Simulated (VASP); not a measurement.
# TePbS in VASP: relaxation of cell and atoms with PBE

Aim: the relaxation of cell and atoms of TePbS with PBE.

Everything below comes from runs of VASP 6.6.1. Logs are shortened: lines on timing, memory, paths and dates and some standing lists are left out, and cuts for length are marked.

## (1) The cell of the first run

The cell holds a slab with vacuum, 3 atoms: a = 4.032 Å, b = 4.032 Å, c = 18.000 Å, α = 90.00°, β = 90.00°, γ = 120.00°.

## (2) Relaxation of cell and atoms, PBE

Input file INCAR:

```
SYSTEM = TePbS
ALGO = Normal
DIPOL = 0.5 0.5 0.500
EDIFF = 1E-7
EDIFFG = -0.005
ENCUT = 500
GGA = PE
GGA_COMPAT = .FALSE.
IBRION = 2
IDIPOL = 3
ISIF = 3
ISMEAR = -1
LASPH = .TRUE.
LATTICE_CONSTRAINTS = .TRUE. .TRUE. .FALSE.
LCHARG = .FALSE.
LDIPOL = .TRUE.
LREAL = .FALSE.
LWAVE = .FALSE.
NELM = 120
NELMDL = -8
NELMIN = 4
NSW = 80
PREC = Accurate
SIGMA = 0.02
```

Input file KPOINTS:

```
k-points
0
G
  6 6 1
  0 0 0
```

Input file POSCAR:

```
TePbS
1.0
    4.0315759600      0.0000000000      0.0000000000
   -2.0157879800      3.4914471986      0.0000000000
    0.0000000000      0.0000000000     18.0000000000
Pb S Te
1 1 1
Direct
    0.0000000000      0.0000000000      0.5000000000
    0.3333333333      0.6666666667      0.5910101459
    0.6666666667      0.3333333333      0.4089898541
```

Potentials or basis: VASP PAW PBE potentials, release 64 (Pb_d, S, Te).

The run is started by

```bash
cat potpaw_PBE.64/Pb_d/POTCAR potpaw_PBE.64/S/POTCAR potpaw_PBE.64/Te/POTCAR > POTCAR
mpirun -np 1 vasp_std > vasp.out
```

OUTCAR:

```text
SYSTEM = TePbS
   EDIFF = 1E-7
   EDIFFG = -0.005
   ENCUT = 500
   GGA = PE
   IBRION = 2
   ISIF = 3
   ISMEAR = -1
   LASPH = .TRUE.
   LREAL = .FALSE.
   NELM = 120
   NELMDL = -8
   NELMIN = 4
   NSW = 80
   PREC = Accurate

 ion  position               nearest neighbor table
   1  0.000  0.000  0.500-   2 2.85   3 2.85   2 2.85   3 2.85   3 2.85   2 2.85
   2  0.333  0.667  0.591-   1 2.85   1 2.85   1 2.85
   3  0.667  0.333  0.409-   1 2.85   1 2.85   1 2.85

  LATTYP: Found a hexagonal cell.
 ALAT       =     4.0315759600
 C/A-ratio  =     4.4647552666

  Lattice vectors:

 A1 = (   4.0315759600,   0.0000000000,   0.0000000000)
 A2 = (  -2.0157879800,   3.4914471986,   0.0000000000)
 A3 = (   0.0000000000,   0.0000000000,  18.0000000000)

Analysis of symmetry for initial positions (statically):
=====================================================================
 Subroutine PRICEL returns:
 Original cell was already a primitive cell.

 Routine SETGRP: Setting up the symmetry group for a
 hexagonal supercell.

 Subroutine GETGRP returns: Found  6 space group operations
 (whereof  6 operations were pure point group operations)
 out of a pool of 24 trial point group operations.

The static configuration has the point symmetry C_3v.

Analysis of symmetry for dynamics (positions and initial velocities):
=====================================================================
 Subroutine PRICEL returns:
 Original cell was already a primitive cell.

 Routine SETGRP: Setting up the symmetry group for a
 hexagonal supercell.

 Subroutine GETGRP returns: Found  6 space group operations
 (whereof  6 operations were pure point group operations)
 out of a pool of 24 trial point group operations.

The dynamic configuration has the point symmetry C_3v.

 Subroutine INISYM returns: Found  6 space group operations
 (whereof  6 operations are pure point group operations),
 and found     1 'primitive' translations

----------------------------------------------------------------------------------------

                                     Primitive cell

  volume of cell :     253.3686

  direct lattice vectors                    reciprocal lattice vectors
     4.031575960  0.000000000  0.000000000     0.248041959  0.143207092  0.000000000
    -2.015787980  3.491447199  0.000000000     0.000000000  0.286414184  0.000000000
     0.000000000  0.000000000 18.000000000     0.000000000  0.000000000  0.055555556

  length of vectors
     4.031575960  4.031575960 18.000000000     0.286414184  0.286414184  0.055555556

  position of ions in fractional coordinates (direct lattice)
     0.000000000  0.000000000  0.500000000
     0.333333333  0.666666667  0.591010146
     0.666666667  0.333333333  0.408989854

  ion indices of the primitive-cell ions
   primitive index   ion index
                 1           1
                 2           2
                 3           3

----------------------------------------------------------------------------------------

 KPOINTS: k-points

Automatic generation of k-mesh.
 Grid dimensions read from file:
 generate k-points for:    6    6    1

 Generating k-lattice:

  Cartesian coordinates                     Fractional coordinates (reciprocal lattice)
     0.041340327  0.023867849  0.000000000     0.166666667  0.000000000  0.000000000
     0.000000000  0.047735697  0.000000000     0.000000000  0.166666667  0.000000000
     0.000000000  0.000000000  0.055555556     0.000000000  0.000000000  1.000000000

  Length of vectors
     0.047735697  0.047735697  0.055555556

  Shift w.r.t. Gamma in fractional coordinates (k-lattice)
     0.000000000  0.000000000  0.000000000

 Subroutine IBZKPT returns following result:
 ===========================================

 Found      7 irreducible k-points:

 Following reciprocal coordinates:
            Coordinates               Weight
  0.000000  0.000000  0.000000      1.000000
  0.166667  0.000000  0.000000      6.000000
  0.333333  0.000000  0.000000      6.000000
  0.500000  0.000000  0.000000      3.000000
  0.166667  0.166667  0.000000      6.000000
  0.333333  0.166667  0.000000     12.000000
  0.333333  0.333333  0.000000      2.000000
   k-points           NKPTS =      7   k-points in BZ     NKDIM =      7   number of bands    NBANDS=     17
   number of dos      NEDOS =    301   number of ions     NIONS =      3
   total plane-waves  NPLWV = 126000
   dimension x,y,z NGX =    30 NGY =   30 NGZ =  140
   dimension x,y,z NGXF=    60 NGYF=   60 NGZF=  280
   ions per type =               1   1   1
   NGX,Y,Z   is equivalent  to a cutoff of  12.37, 12.37, 12.93 a.u.
   NGXF,Y,Z  is equivalent  to a cutoff of  24.74, 24.74, 25.86 a.u.
 SYSTEM =  TePbS
   PREC   = accura    normal or accurate (medium, high low for compatibility)
   ISTART =      0    job   : 0-new  1-cont  2-samecut
   ICHARG =      2    charge: 1-file 2-atom 10-const
   ISPIN  =      1    spin polarized calculation?
   LNONCOLLINEAR =      F non collinear calculations
   LSORBIT =      F    spin-orbit coupling
   LASPH  =      T    aspherical Exc in radial PAW
   ENCUT  =  500.0 eV  36.75 Ry    6.06 a.u.   7.35  7.35 32.82*2*pi/ulx,y,z
   NELM   =    120;   NELMIN=  4; NELMDL= -8     # of ELM steps
   EDIFF  = 0.1E-06   stopping-criterion for ELM
   LREAL  =      F    real-space projection
   EDIFFG = -.5E-02   stopping-criterion for IOM
   NSW    =     80    number of steps for IOM
   IBRION =      2    ionic relax: 0-MD 1-quasi-New 2-CG
   NFREE  =      1    steps in history (QN), initial steepest desc. (CG)
   ISIF   =      3    stress and relaxation
   ISYM   =      2    0-nonsym 1-usesym 2-fastsym
   POTIM  = 0.5000    time-step for ionic-motion
   TEBEG  =    0.0;   TEEND  =   0.0 temperature during run
   PSTRESS=    0.0 pullay stress
   NELECT =      26.0000    total number of electrons
   NUPDOWN=      -1.0000    fix difference up-down
   EMIN   =  10.00;   EMAX   =-10.00  energy-range for DOS
   EFERMI =   0.00;   METHOD = LEGACY
   ISMEAR =    -1;   SIGMA  =   0.02  broadening in eV -4-tet -1-fermi 0-gaus
   EFERMI_NEDOS =   21; number of points for ismear=-14 and -15
   IALGO  =     38    algorithm
   IMIX   =      4    mixing-type and parameters
     AMIX     =   0.40;   BMIX     =  1.00
     AMIX_MAG =   1.60;   BMIX_MAG =  1.00
  volume/ion in A,a.u.               =      84.46       569.94
  Fermi-wavevector in a.u.,A,eV,Ry     =   0.766446  1.448373  7.992603  0.587440
  Thomas-Fermi vector in A             =   1.866787
   LORBIT       =      0    0 simple, 1 ext, 2 COOP (PROOUT), +10 PAW based schemes
   GGA     = PE    functional components
   LHFCALC =     F    Hartree Fock is set to
   AEXX    =    0.0000 exact exchange contribution
   IVDW    =     0    specifies the selected vdW correction
   LEPSILON=     F    determine dielectric tensor
   LRPA    =     F    only Hartree local field effects (RPA)
 conjugate gradient relaxation of ions
 non-spin polarized calculation
  energy-cutoff  :      500.00
  volume of cell :      253.37
 maximum number of plane-waves:      6457
 NGX is ok and might be reduce to    30
   NGX = 15   NGY = 15   NGZ = 65

 dipolmoment           0.000000      0.000000     -0.000007 electrons x Angstroem

--------------------------------------- Ionic step        1  -------------------------------------------

 number of electron      25.9999995 magnetization

 Free energy of the ion-electron system (eV)
  ---------------------------------------------------
  ext. energy  EPLUGINS =         0.00000000
  ---------------------------------------------------
  free energy    TOTEN  =       -10.01323806 eV

  energy without entropy =      -10.00691963  energy(sigma->0) =      -10.01007885

------------------------ aborting loop because EDIFF is reached ----------------------------------------

  FORCE on cell =-STRESS in cart. coord.  units (eV):
  Direction    XX          YY          ZZ          XY          YZ          ZX
  --------------------------------------------------------------------------------------
  -------------------------------------------------------------------------------------
  Total        1.9392871      1.9392871      2.6032549      0.0000000      0.0000000      0.0000000
  in kB       12.2630887     12.2630887     16.4616908      0.0000000      0.0000000      0.0000000
  external PRESSURE =      13.6626227 kB  Pullay stress =       0.0000000 kB
[... 92 lines left out ...]
  FREE ENERGIE OF THE ION-ELECTRON SYSTEM (eV)
  ---------------------------------------------------
  free  energy   TOTEN  =       -10.3678694654 eV

  energy  without entropy=      -10.3624500090  energy(sigma->0) =      -10.36515974

[... ionic steps 4 to 21 ...]

--------------------------------------- Ionic step       22  -------------------------------------------

 number of electron      25.9999996 magnetization

------------------------ aborting loop because EDIFF is reached ----------------------------------------

  FORCE on cell =-STRESS in cart. coord.  units (eV):
  Direction    XX          YY          ZZ          XY          YZ          ZX
  --------------------------------------------------------------------------------------
  -------------------------------------------------------------------------------------
  Total       -0.1196275     -0.1196275      0.0162316      0.0000000     -0.0000000      0.0000000
  in kB       -0.8308613     -0.8308613      0.1127348      0.0000000     -0.0000000      0.0000000
  external PRESSURE =      -0.5163293 kB  Pullay stress =       0.0000000 kB
[... 59 lines left out ...]
  energy  without entropy=      -10.5668829420  energy(sigma->0) =      -10.57193495

--------------------------------------- Ionic step       24  -------------------------------------------

 number of electron      25.9999997 magnetization

 dipolmoment           0.000000      0.000000      0.050610 electrons x Angstroem

 Free energy of the ion-electron system (eV)
  ---------------------------------------------------
  ext. energy  EPLUGINS =         0.00000000
  ---------------------------------------------------
  free energy    TOTEN  =       -10.57785668 eV

  energy without entropy =      -10.56762484  energy(sigma->0) =      -10.57274076

 E-fermi :  -1.6521     XC(G=0):  -4.2307

 val. band max:       -1.6531018921   @ k =   0.3333   0.1667   0.0000
 cond. band min:      -1.5540086987   @ k =   0.5000   0.0000   0.0000
 fundamental gap:      0.0990931933
 Fermi energy:        -1.6521441681

 k-point     1 :       0.0000    0.0000    0.0000
  band No.  band energies     occupation
      1     -18.0189      2.00000
      2     -18.0189      2.00000
      3     -17.9668      2.00000
      4     -17.9101      2.00000
      5     -17.9101      2.00000
      6     -14.7113      2.00000
[... 9 lines left out ...]
     16       3.3078      0.00000
     17       3.3078      0.00000
[... 105 lines left out ...]
      3     -17.9301      2.00000
      4     -17.9285      2.00000
      5     -17.8806      2.00000
      6     -13.0244      2.00000
[... 9 lines left out ...]
     16       1.9306      0.00000
     17       3.3758      0.00000

------------------------ aborting loop because EDIFF is reached ----------------------------------------

 vacuum level on the upper side and lower side of the slab       (xc-potential included)         0.219        -0.484

  FORCE on cell =-STRESS in cart. coord.  units (eV):
  Direction    XX          YY          ZZ          XY          YZ          ZX
  --------------------------------------------------------------------------------------
  -------------------------------------------------------------------------------------
  Total       -0.0032007     -0.0032007     -0.0144389      0.0000000      0.0000000      0.0000000
  in kB       -0.0224008     -0.0224008     -0.1010528      0.0000000      0.0000000      0.0000000
  external PRESSURE =      -0.0486181 kB  Pullay stress =       0.0000000 kB

 VOLUME and BASIS-vectors are now :
 -----------------------------------------------------------------------------
  energy-cutoff  :      500.00
  volume of cell :      228.93
      direct lattice vectors                 reciprocal lattice vectors
     3.832183332  0.000000000  0.000000000     0.260947850  0.150658311  0.000000000
    -1.916091666  3.318768118  0.000000000    -0.000000000  0.301316622  0.000000000
     0.000000000  0.000000000 18.000000000     0.000000000  0.000000000  0.055555556
[... 9 lines left out ...]
  FREE ENERGIE OF THE ION-ELECTRON SYSTEM (eV)
  ---------------------------------------------------
  free  energy   TOTEN  =       -10.5778566849 eV

  energy  without entropy=      -10.5676248401  energy(sigma->0) =      -10.57274076

 reached required accuracy - stopping structural energy minimisation

 vacuum level on the upper side and lower side of the slab         4.285         3.557
```

It took 15 min on 1 thread of Intel Xeon Platinum 8488C (Sapphire Rapids), shared host; peak memory 0.39 GiB.

Results:

- Free energy: -10.5779 eV
- Relaxed cell: a = 3.832 Å, b = 3.832 Å, c = 18.000 Å, α = 90.00°, β = 90.00°, γ = 120.00°
- Space group after relaxing (to 0.1 Å): P3m1 (No. 156)
- Energy gained by relaxing: 188.2 meV/atom
- Ionic steps: 24
- Largest force after relaxing: 0.003 eV/Å
- Band gap on the k mesh: zero (bands 13 and 14 overlap by 1.68 eV)

Forces in eV/Å, atoms in the order of the input:
```
Pb   0.000  0.000  0.003
S    0.000  0.000  0.000
Te   0.000  0.000 -0.003
```

The path:
| step | energy change (eV) | largest force (eV/Å) | pressure (GPa) | volume (Å³) |
| --- | --- | --- | --- | --- |
| 1 | 0.0000 | 2.7375 | 1.37 | 253.37 |
| 2 | -0.3528 | 0.5454 | -0.42 | 269.42 |
| 3 | -0.3546 | 0.4890 | -0.49 | 270.55 |
| 4 | -0.4217 | 0.5440 | 0.06 | 259.57 |
| 5 | -0.4326 | 0.8262 | 0.98 | 245.74 |
| 6 | -0.4423 | 0.6716 | 0.52 | 252.31 |
| 7 | -0.4431 | 0.6702 | 0.61 | 250.94 |
| 8 | -0.4759 | 0.6208 | 0.51 | 247.67 |
| 9 | -0.4804 | 0.6493 | 0.50 | 246.12 |
| 10 | -0.5076 | 0.1339 | -0.14 | 250.33 |
| 11 | -0.5075 | 0.1159 | -0.18 | 250.49 |
| 12 | -0.5174 | 0.0788 | -0.09 | 246.38 |
| 13 | -0.5206 | 0.2119 | 0.01 | 242.74 |
| 14 | -0.5261 | 0.2217 | 0.16 | 240.01 |
| 15 | -0.5266 | 0.3477 | 0.65 | 231.92 |
| 16 | -0.5299 | 0.2315 | 0.42 | 235.39 |
| 17 | -0.5316 | 0.2239 | 0.42 | 235.08 |
| 18 | -0.5366 | 0.2463 | 0.42 | 234.17 |
| 19 | -0.5468 | 0.3126 | 0.41 | 232.36 |
| 20 | -0.5493 | 0.4672 | 0.45 | 228.75 |
| 21 | -0.5606 | 0.2389 | 0.12 | 229.98 |
| 22 | -0.5623 | 0.1650 | -0.05 | 230.68 |
| 23 | -0.5637 | 0.1004 | -0.03 | 230.00 |
| 24 | -0.5646 | 0.0033 | 0.00 | 228.93 |

Final structure:
```xyz
3
Lattice="3.8322 0.0000 0.0000 -1.9161 3.3188 0.0000 0.0000 0.0000 18.0000" Properties=species:S:1:pos:R:3 pbc="T T T"
Pb    3.8322    0.0000    9.3270
S     0.0000    2.2125   10.8545
Te    1.9161    1.1063    6.8185
```

Levels at points of the mesh, in eV from the Fermi level:
```csv
k point,band 9,band 10,band 11,band 12,band 13,band 14,band 15,band 16,band 17
"(0.00, 0.00, 0.00)",-2.08,-0.84,-0.84,0.15,1.24,1.24,3.41,4.96,4.96
"(0.50, 0.00, 0.00)",-3.95,-2.66,-1.85,-1.58,-0.38,0.10,3.00,3.83,4.91
```

Caveat: the relaxation moved the vacuum too, so the length across it says nothing of the material; spin-orbit coupling is left out, which moves the levels of the heavy elements.

The gap in the log of VASP goes by the Fermi energy; the results here count the filled bands.